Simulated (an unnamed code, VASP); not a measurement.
# Two plane-wave programs on MgO

POSCAR

```
MgO
1.0
    0.0171326694      2.1021680256      2.1021680256
    2.1021680256      0.0171326694      2.1021680256
    2.1193006950      2.1193006950      0.0000000000
Mg O
1 1
Direct
    0.0000000000      0.0000000000      0.0000000000
    0.5000000000      0.5000000000      0.5000000000
```

INCAR.step1

```
PREC = Accurate ; ENCUT = 920
ISMEAR = 0 ; SIGMA = 0.01
LREAL = False ; LASPH = True
NELM = 120 ; NBANDS = 15
GGA = PE ; ALGO = Normal
EDIFF = 1E-5 ; LWAVE = True
LCHARG = False ; GGA_COMPAT = False
```

Contents of INCAR.step2:

```
PREC = Accurate ; ENCUT = 920
EDIFF = 1E-6 ; ISMEAR = 0
SIGMA = 0.01 ; LREAL = False
LASPH = True ; NELM = 120
ALGO = Normal ; ISIF = 2
LWAVE = False ; LCHARG = False
METAGGA = R2SCAN ; LMIXTAU = True
NBANDS = 15 ; ISTART = 1
GGA_COMPAT = False
```

File KPOINTS:

```
Automatic mesh
0
Gamma
  10 10 10
```

Input for the unnamed code:

```yaml
crystal:
  lattice:
    - [0.0171326694, 2.1021680256, 2.1021680256]
    - [2.1021680256, 0.0171326694, 2.1021680256]
    - [2.119300695, 2.119300695, 0.0]
  atoms:
    - { symbol: Mg, position: [0.0, 0.0, 0.0] }
    - { symbol: O, position: [0.5, 0.5, 0.5] }
kpoints:
  mp_grid: { grid: [10, 10, 10] }
  band_path:
    path:
      - [0.0, 0.0, 0.0]
      - [0.5, 0.0, 0.5]
      - [0.625, 0.25, 0.625]
      - [0.375, 0.375, 0.75]
      - [0.5, 0.5, 0.5]
      - [0.5, 0.25, 0.75]
    npoints: 1
hamiltonian:
  xc: r2scan
scf:
  occupations: { method: fixed }
  n_extra_bands: 4
output:
  forces: true
  stress: true
  eigenvalues: true
```

Change from the starting cell: shear_xy strain +1.6%.

Alike in both runs: task single point; functional r2SCAN; k mesh 10 × 10 × 10; no spin polarisation.

|  | VASP | unnamed code |
| --- | --- | --- |
| version | VASP 6.6.1 | unnamed code |
| potentials or method | VASP PAW PBE potentials, release 64 (Mg_sv, O) | plane waves, PAW |
| plane-wave cutoff (eV) | 920 | 500 |
| occupations | gaussian, width 0.01 eV | fixed |
| valence electrons in the cell | 16 | 16 |

```tsv
	VASP	unnamed code	unnamed code less VASP
gap on the k mesh at the Fermi level (eV)	5.64	5.62	-0.016
pressure (GPa)	0.5	0.0	-0.48
traceless stress, the component that is largest in VASP (GPa)	-2.48	-2.56	-0.071
```

VASP's potentials were made for PBE, not for r2SCAN.

Time and hardware:

- unnamed code: 1.8 s of wall time on 4 threads of an Arm Neoverse V1, started by `dft run input.yaml --threads 4 --pin off --max-ram 5529MiB --backend cpu --events-out ev --progress --plain --runs-dir out`.

Each time is that of a single run on a shared host, so it is rough. A time includes anything else that the run computed. The unnamed code was a development build. These times show the scale of the cost.
